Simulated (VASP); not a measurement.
Set up this calculation in VASP 6.6.1, as the native input.

| Item | Value |
| --- | --- |
| Task | single point |
| Functional | PBE |
| Potentials or basis | VASP PAW PBE potentials, release 64 (Ac, As) |
| Cutoff | 500 eV |
| k mesh | 8 × 8 × 8 |
| Occupations | gaussian, width 0.05 eV |
| Spin | no spin polarisation |
| Dipole correction | no |
| Further INCAR settings | ALGO = Normal; EDIFF = 1e-06; NBANDS = 15 |

The structure of AcAs lies in POSCAR:

```
AcAs
1.0
    0.0000000000      3.5497007896      3.5497007896
    3.5497007896      0.0000000000      3.5497007896
    3.5497007896      3.5497007896      0.0000000000
Ac As
1 1
Direct
    0.0000000000      0.0000000000      0.0000000000
    0.2500000000      0.2500000000      0.2500000000
```

These files were run (other wordings do the same):

INCAR

```
SYSTEM = AcAs
PREC = Accurate
ENCUT = 500
EDIFF = 1E-6
ISMEAR = 0
SIGMA = 0.05
LREAL = .FALSE.
LASPH = .TRUE.
NELM = 200
ALGO = Normal
ISIF = 2
LWAVE = .FALSE.
LCHARG = .FALSE.
GGA = PE
NBANDS = 15
GGA_COMPAT = .FALSE.
LMAXMIX = 6
```

KPOINTS

```
regular mesh
0
G
  8 8 8
  0 0 0
```

Potentials or basis: VASP PAW PBE potentials, release 64 (Ac, As).

Command:

```console
$ cat potpaw_PBE.64/Ac/POTCAR potpaw_PBE.64/As/POTCAR > POTCAR
$ mpirun -np 1 vasp_std > vasp.out
```

It gave:

- Pressure: -0.7 GPa
- Band gap on the k mesh: 1.08 eV (least direct gap 1.48 eV)

Caveat: spin-orbit coupling is left out, which moves the levels of the heavy elements.

Wall time 110 s on 1 thread of Intel Xeon 8259CL, with other jobs on the host, peak memory 0.27 GiB.
